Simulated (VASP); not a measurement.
# W (Fd-3m) in VASP: further runs

W is run at these levels: r2SCAN+D4; tasks: single point, relaxation of cell and atoms.

Program: VASP 6.6.1. These are calculated values, not measurements. Logs are shortened: lines on timing, memory, paths and dates and some standing lists are left out, and cuts for length are marked.

## 1. The cell of the first run

It takes space group Fd-3m (No. 227, cubic). The conventional cell has a = 5.774 Å, b = 5.774 Å, c = 5.774 Å, α = 90.00°, β = 90.00°, γ = 90.00°. W (site symmetry -43m) has 4 W at 2.50 Å within 3.3 Å.

This isn't the form of W at room conditions, which is bcc.

## 2. Single point, r2SCAN+D4

File POSCAR:

```
W
1.0
    0.0000000000      2.8869064868      2.8869064868
    2.8869064868      0.0000000000      2.8869064868
    2.8869064868      2.8869064868      0.0000000000
W
2
Direct
    0.0000000000      0.0000000000      0.0000000000
    0.2500000000      0.2500000000      0.2500000000
```

File INCAR.step1:

```
  PREC = Accurate
  ENCUT = 550
  ISMEAR = -1
  SIGMA = 0.1
  LREAL = F
  LASPH = T
  NELM = 120
  NBANDS = 21
  GGA = PE
  ALGO = Normal
  EDIFF = 1E-5
  LWAVE = T
  LCHARG = F
  GGA_COMPAT = F
```

File INCAR.step2:

```
  PREC = Accurate
  ENCUT = 550
  EDIFF = 1E-6
  ISMEAR = -1
  SIGMA = 0.1
  LREAL = F
  LASPH = T
  NELM = 120
  ALGO = Normal
  ISIF = 2
  LWAVE = F
  LCHARG = F
  METAGGA = R2SCAN
  LMIXTAU = T
  IVDW = 13
  VDW_S6 = 1.0
  VDW_S8 = 0.6018749
  VDW_A1 = 0.51559235
  VDW_A2 = 5.77342911
  NBANDS = 21
  ISTART = 1
  GGA_COMPAT = F
```

File KPOINTS:

```
regular mesh
0
Gamma
  7 7 7
```

Potentials or basis: VASP PAW PBE potentials, release 64 (W_sv).

On the command line:

```
$ cat potpaw_PBE.64/W_sv/POTCAR > POTCAR
$ cp INCAR.step1 INCAR
$ mpirun -np 1 vasp_std > vasp.out
$ cp INCAR.step2 INCAR
$ mpirun -np 1 vasp_std > vasp.out
```

OUTCAR:

```text
PREC = Accurate
   ENCUT = 550
   EDIFF = 1E-6
   ISMEAR = -1
   LREAL = F
   LASPH = T
   NELM = 120
   ISIF = 2
   METAGGA = R2SCAN
   IVDW = 13
   ISTART = 1

 ion  position               nearest neighbor table
   1  0.000  0.000  0.000-   2 2.50   2 2.50   2 2.50   2 2.50
   2  0.250  0.250  0.250-   1 2.50   1 2.50   1 2.50   1 2.50

  LATTYP: Found a face centered cubic cell.
 ALAT       =     5.7738129736

  Lattice vectors:

 A1 = (   0.0000000000,   2.8869064868,   2.8869064868)
 A2 = (   2.8869064868,   0.0000000000,   2.8869064868)
 A3 = (   2.8869064868,   2.8869064868,   0.0000000000)

Analysis of symmetry for initial positions (statically):
=====================================================================
 Subroutine PRICEL returns:
 Original cell was already a primitive cell.

 Routine SETGRP: Setting up the symmetry group for a
 face centered cubic supercell.

 Subroutine GETGRP returns: Found 48 space group operations
 (whereof 24 operations were pure point group operations)
 out of a pool of 48 trial point group operations.

The static configuration has the point symmetry T_d .
 The point group associated with its full space group is O_h .

Analysis of symmetry for dynamics (positions and initial velocities):
=====================================================================
 Subroutine PRICEL returns:
 Original cell was already a primitive cell.

 Routine SETGRP: Setting up the symmetry group for a
 face centered cubic supercell.

 Subroutine GETGRP returns: Found 48 space group operations
 (whereof 24 operations were pure point group operations)
 out of a pool of 48 trial point group operations.

The dynamic configuration has the point symmetry T_d .
 The point group associated with its full space group is O_h .

 Subroutine INISYM returns: Found 48 space group operations
 (whereof 24 operations are pure point group operations),
 and found     1 'primitive' translations

----------------------------------------------------------------------------------------

                                     Primitive cell

  volume of cell :      48.1203

  direct lattice vectors                    reciprocal lattice vectors
     0.000000000  2.886906487  2.886906487    -0.173195773  0.173195773  0.173195773
     2.886906487  0.000000000  2.886906487     0.173195773 -0.173195773  0.173195773
     2.886906487  2.886906487  0.000000000     0.173195773  0.173195773 -0.173195773

  length of vectors
     4.082702307  4.082702307  4.082702307     0.299983878  0.299983878  0.299983878

  position of ions in fractional coordinates (direct lattice)
     0.000000000  0.000000000  0.000000000
     0.250000000  0.250000000  0.250000000

  ion indices of the primitive-cell ions
   primitive index   ion index
                 1           1
                 2           2

----------------------------------------------------------------------------------------

 KPOINTS: regular mesh

Automatic generation of k-mesh.
 Grid dimensions read from file:
 generate k-points for:    7    7    7

 Generating k-lattice:

  Cartesian coordinates                     Fractional coordinates (reciprocal lattice)
    -0.024742253  0.024742253  0.024742253     0.142857143  0.000000000  0.000000000
     0.024742253 -0.024742253  0.024742253     0.000000000  0.142857143  0.000000000
     0.024742253  0.024742253 -0.024742253     0.000000000  0.000000000  0.142857143

  Length of vectors
     0.042854840  0.042854840  0.042854840

  Shift w.r.t. Gamma in fractional coordinates (k-lattice)
     0.000000000  0.000000000  0.000000000

 Subroutine IBZKPT returns following result:
 ===========================================

 Found     20 irreducible k-points:

 Following reciprocal coordinates:
            Coordinates               Weight
  0.000000  0.000000  0.000000      1.000000
  0.142857  0.000000  0.000000      8.000000
  0.285714  0.000000  0.000000      8.000000
  0.428571  0.000000  0.000000      8.000000
  0.142857  0.142857  0.000000      6.000000
  0.285714  0.142857  0.000000     24.000000
[... 12 lines left out ...]
 -0.428571  0.428571  0.142857     24.000000
 -0.285714  0.428571  0.142857     24.000000
   k-points           NKPTS =     20   k-points in BZ     NKDIM =     20   number of bands    NBANDS=     21
   number of dos      NEDOS =    301   number of ions     NIONS =      2
   total plane-waves  NPLWV =  32768
   dimension x,y,z NGX =    32 NGY =   32 NGZ =   32
   dimension x,y,z NGXF=    64 NGYF=   64 NGZF=   64
   ions per type =               2
   NGX,Y,Z   is equivalent  to a cutoff of  13.03, 13.03, 13.03 a.u.
   NGXF,Y,Z  is equivalent  to a cutoff of  26.06, 26.06, 26.06 a.u.
 SYSTEM =  unknown system
   PREC   = accura    normal or accurate (medium, high low for compatibility)
   ISTART =      1    job   : 0-new  1-cont  2-samecut
   ICHARG =      0    charge: 1-file 2-atom 10-const
   ISPIN  =      1    spin polarized calculation?
   LNONCOLLINEAR =      F non collinear calculations
   LSORBIT =      F    spin-orbit coupling
   LASPH  =      T    aspherical Exc in radial PAW
   ENCUT  =  550.0 eV  40.42 Ry    6.36 a.u.   7.81  7.81  7.81*2*pi/ulx,y,z
   NELM   =    120;   NELMIN=  2; NELMDL=  0     # of ELM steps
   EDIFF  = 0.1E-05   stopping-criterion for ELM
   LREAL  =      F    real-space projection
   EDIFFG = 0.1E-04   stopping-criterion for IOM
   NSW    =      0    number of steps for IOM
   IBRION =     -1    ionic relax: 0-MD 1-quasi-New 2-CG
   NFREE  =      0    steps in history (QN), initial steepest desc. (CG)
   ISIF   =      2    stress and relaxation
   ISYM   =      2    0-nonsym 1-usesym 2-fastsym
   POTIM  = 0.5000    time-step for ionic-motion
   TEBEG  =    0.0;   TEEND  =   0.0 temperature during run
   PSTRESS=    0.0 pullay stress
   NELECT =      28.0000    total number of electrons
   NUPDOWN=      -1.0000    fix difference up-down
   EMIN   =  10.00;   EMAX   =-10.00  energy-range for DOS
   EFERMI =   0.00;   METHOD = LEGACY
   ISMEAR =    -1;   SIGMA  =   0.10  broadening in eV -4-tet -1-fermi 0-gaus
   EFERMI_NEDOS =   21; number of points for ismear=-14 and -15
   IALGO  =     38    algorithm
   IMIX   =      4    mixing-type and parameters
     AMIX     =   0.40;   BMIX     =  1.00
     AMIX_MAG =   1.60;   BMIX_MAG =  1.00
  volume/ion in A,a.u.               =      24.06       162.37
  Fermi-wavevector in a.u.,A,eV,Ry     =   1.366737  2.582757 25.415257  1.867969
  Thomas-Fermi vector in A             =   2.492851
   LORBIT       =      0    0 simple, 1 ext, 2 COOP (PROOUT), +10 PAW based schemes
   METAGGA = R2SCAN    functional components
   LHFCALC =     F    Hartree Fock is set to
   AEXX    =    0.0000 exact exchange contribution
   IVDW    =    13    specifies the selected vdW correction
   LEPSILON=     F    determine dielectric tensor
   LRPA    =     F    only Hartree local field effects (RPA)
 non-spin polarized calculation
  energy-cutoff  :      550.00
  volume of cell :       48.12
 maximum number of plane-waves:      1420
   NGX = 15   NGY = 15   NGZ = 15

 number of electron      27.9999998 magnetization

 Free energy of the ion-electron system (eV)
  ---------------------------------------------------
  ext. energy  EPLUGINS =         0.00000000
  ---------------------------------------------------
  free energy    TOTEN  =       -97.08980103 eV

  energy without entropy =      -97.00060003  energy(sigma->0) =      -97.04520053

 E-fermi :   5.3798     XC(G=0): -11.6918

 val. band max:        5.3509005339   @ k =   0.2857   0.2857   0.0000
 cond. band min:       5.3862018437   @ k =  -0.4286   0.2857   0.0000
 fundamental gap:      0.0353013098
 Fermi energy:         5.3797969428

 k-point     1 :       0.0000    0.0000    0.0000
  band No.  band energies     occupation
      1     -69.5778      2.00000
      2     -69.1856      2.00000
      3     -33.5889      2.00000
      4     -33.5889      2.00000
      5     -33.5889      2.00000
      6     -32.5391      2.00000
[... 13 lines left out ...]
     20      16.9537      0.00000
     21      17.1335      0.00000

 k-point     2 :       0.1429    0.0000    0.0000
  band No.  band energies     occupation
      1     -69.5636      2.00000
      2     -69.2003      2.00000
      3     -33.6126      2.00000
      4     -33.6126      2.00000
      5     -33.5854      2.00000
      6     -32.5448      2.00000
[... 13 lines left out ...]
     20      16.2444      0.00000
     21      17.0082      0.00000

 k-point     3 :       0.2857    0.0000    0.0000
  band No.  band energies     occupation
      1     -69.5267      2.00000
      2     -69.2382      2.00000
      3     -33.6620      2.00000
      4     -33.6620      2.00000
      5     -33.5785      2.00000
      6     -32.5562      2.00000
[... 13 lines left out ...]
     20      13.4939      0.00000
     21      15.8749      0.00000

 k-point     4 :       0.4286    0.0000    0.0000
  band No.  band energies     occupation
      1     -69.4879      2.00000
      2     -69.2779      2.00000
      3     -33.6986      2.00000
      4     -33.6986      2.00000
      5     -33.5741      2.00000
      6     -32.5639      2.00000
[... 13 lines left out ...]
     20      10.9388      0.00000
     21      15.7987      0.00000

 k-point     5 :       0.1429    0.1429    0.0000
  band No.  band energies     occupation
      1     -69.5586      2.00000
      2     -69.2054      2.00000
      3     -33.6399      2.00000
      4     -33.6399      2.00000
      5     -33.5389      2.00000
      6     -32.5947      2.00000
[... 13 lines left out ...]
     20      16.1417      0.00000
     21      17.5935      0.00000
[... 286 lines left out ...]
     20      13.0483      0.00000
     21      13.7070      0.00000

 k-point    18 :      -0.4286    0.2857    0.1429
  band No.  band energies     occupation
      1     -69.4524      2.00000
      2     -69.3138      2.00000
      3     -33.8158      2.00000
      4     -33.7541      2.00000
      5     -33.3367      2.00000
      6     -32.8024      2.00000
[... 13 lines left out ...]
     20      11.1062      0.00000
     21      13.0174      0.00000

 k-point    19 :      -0.4286    0.4286    0.1429
  band No.  band energies     occupation
      1     -69.4226      2.00000
      2     -69.3440      2.00000
      3     -33.8217      2.00000
      4     -33.8029      2.00000
      5     -33.1959      2.00000
      6     -32.9507      2.00000
[... 13 lines left out ...]
     20      11.3527      0.00000
     21      11.5420      0.00000

 k-point    20 :      -0.2857    0.4286    0.1429
  band No.  band energies     occupation
      1     -69.4105      2.00000
      2     -69.3561      2.00000
      3     -33.8376      2.00000
      4     -33.7954      2.00000
      5     -33.1837      2.00000
      6     -32.9581      2.00000
[... 13 lines left out ...]
     20      10.9096      0.00000
     21      11.5569      0.00000

------------------------ aborting loop because EDIFF is reached ----------------------------------------

  DFT-D4 for vdW energy calculation

  Edisp (eV):   -0.39465

  FORCE on cell =-STRESS in cart. coord.  units (eV):
  Direction    XX          YY          ZZ          XY          YZ          ZX
  --------------------------------------------------------------------------------------
  -------------------------------------------------------------------------------------
  Total       0.26630     0.26630     0.26630     0.00000     0.00000     0.00000
  in kB       8.86654     8.86654     8.86654     0.00000     0.00000     0.00000
  external pressure =        8.87 kB  Pullay stress =        0.00 kB

 VOLUME and BASIS-vectors are now :
 -----------------------------------------------------------------------------
  energy-cutoff  :      550.00
  volume of cell :       48.12
      direct lattice vectors                 reciprocal lattice vectors
     0.000000000  2.886906487  2.886906487    -0.173195773  0.173195773  0.173195773
     2.886906487  0.000000000  2.886906487     0.173195773 -0.173195773  0.173195773
     2.886906487  2.886906487  0.000000000     0.173195773  0.173195773 -0.173195773

 POSITION                                       TOTAL-FORCE (eV/Angst)
 -----------------------------------------------------------------------------------
      0.00000      0.00000      0.00000         0.000000      0.000000      0.000000
      1.44345      1.44345      1.44345        -0.000000     -0.000000     -0.000000
 -----------------------------------------------------------------------------------
    total drift:                               -0.000000      0.000000      0.000000

  FREE ENERGIE OF THE ION-ELECTRON SYSTEM (eV)
  ---------------------------------------------------
  free  energy   TOTEN  =       -97.4844513053 eV

  energy  without entropy=      -97.3952503023  energy(sigma->0) =      -97.43985080
```

It took 84 s on 1 thread of Intel Xeon (Emerald Rapids), shared host; peak memory 0.18 GiB.

Results:

```yaml
Free_energy: -97.4845 eV
Pressure: 0.9 GPa
Band_gap_on_the_k_mesh: zero (bands 14 and 15 overlap by 0.87 eV)
Dispersion_energy_per_atom: -0.197 eV
```

Caveat: the PAW data sets were made with another functional, which shifts forces and pressure a little; spin-orbit coupling is left out, which moves the levels of the heavy elements.

## 3. Relaxation of cell and atoms, r2SCAN+D4

POSCAR is that of step 2.

File INCAR.step1:

```
PREC = Accurate ; ENCUT = 550
ISMEAR = -1 ; SIGMA = 0.1
LREAL = False ; LASPH = True
NELM = 120 ; GGA = PE
ALGO = Normal ; EDIFF = 1E-5
LWAVE = True ; LCHARG = False
GGA_COMPAT = False ; IBRION = 2
ISIF = 3 ; EDIFFG = -0.005
NELMIN = 4 ; NSW = 100
```

File INCAR.step2:

```
PREC = Accurate ; ENCUT = 550
EDIFF = 1E-7 ; ISMEAR = -1
SIGMA = 0.1 ; LREAL = False
LASPH = True ; NELM = 120
ALGO = Normal ; ISIF = 3
LWAVE = False ; LCHARG = False
METAGGA = R2SCAN ; LMIXTAU = True
IVDW = 13 ; VDW_S6 = 1.0
VDW_S8 = 0.6018749 ; VDW_A1 = 0.51559235
VDW_A2 = 5.77342911 ; IBRION = 2
NSW = 80 ; EDIFFG = -0.03
ISTART = 1 ; GGA_COMPAT = False
NELMIN = 4
```

File KPOINTS:

```
Automatic mesh
0
Gamma
  7 7 7
```

Potentials or basis: VASP PAW PBE potentials, release 64 (W_sv).

On the command line:

```
$ cat potpaw_PBE.64/W_sv/POTCAR > POTCAR
$ cp INCAR.step1 INCAR
$ mpirun -np 1 vasp_std > vasp.out
$ cp INCAR.step2 INCAR
$ mpirun -np 1 vasp_std > vasp.out
```

Wall time 2.5 min (1 thread of Intel Xeon (Emerald Rapids), shared host); peak memory 0.2 GiB.

It converged, with:

| Item | Value |
| --- | --- |
| Free energy | -97.4853 eV |
| Relaxed volume | 24.22 Å³/atom |
| Relaxed cell | a = 4.092 Å, b = 4.092 Å, c = 4.092 Å, α = 60.00°, β = 60.00°, γ = 60.00° |
| Space group after relaxing (to 0.1 Å) | Fd-3m (No. 227) |
| Energy gained by relaxing | 0.4 meV/atom |
| Ionic steps | 3 |
| Pressure after relaxing | 0.0 GPa |
| Band gap on the k mesh | zero (bands 14 and 15 overlap by 0.88 eV) |
| Dispersion energy per atom | -0.196 eV |

Step by step:
| step | energy change (eV) | largest force (eV/Å) | pressure (GPa) | volume (Å³) |
| --- | --- | --- | --- | --- |
| 1 | 0.0000 | 0.0000 | 0.89 | 48.12 |
| 2 | 0.0021 | 0.0000 | -1.55 | 49.05 |
| 3 | -0.0009 | 0.0000 | 0.01 | 48.45 |

Final structure:
```cif
data_structure
_symmetry_space_group_name_H-M 'P 1'
_symmetry_Int_Tables_number 1
_cell_length_a 4.0919
_cell_length_b 4.0919
_cell_length_c 4.0919
_cell_angle_alpha 60.000
_cell_angle_beta 60.000
_cell_angle_gamma 60.000
_cell_volume 48.45
loop_
_atom_site_label
_atom_site_type_symbol
_atom_site_fract_x
_atom_site_fract_y
_atom_site_fract_z
_atom_site_occupancy
W1 W 0.00000 0.00000 0.00000 1
W2 W 0.25000 0.25000 0.25000 1
```

Levels at points of the mesh, in eV from the Fermi level:
```
           k point  band 10  band 11  band 12  band 13  band 14  band 15  band 16  band 17  band 18
(0.00, 0.00, 0.00)    -1.95    -1.95    -1.22    -1.22    -1.22     1.67     1.67     1.67     5.75
```

Caveat: the PAW data sets were made with another functional, which shifts forces and pressure a little; spin-orbit coupling is left out, which moves the levels of the heavy elements.

The gap in the log of VASP goes by the Fermi energy; the results here count the filled bands.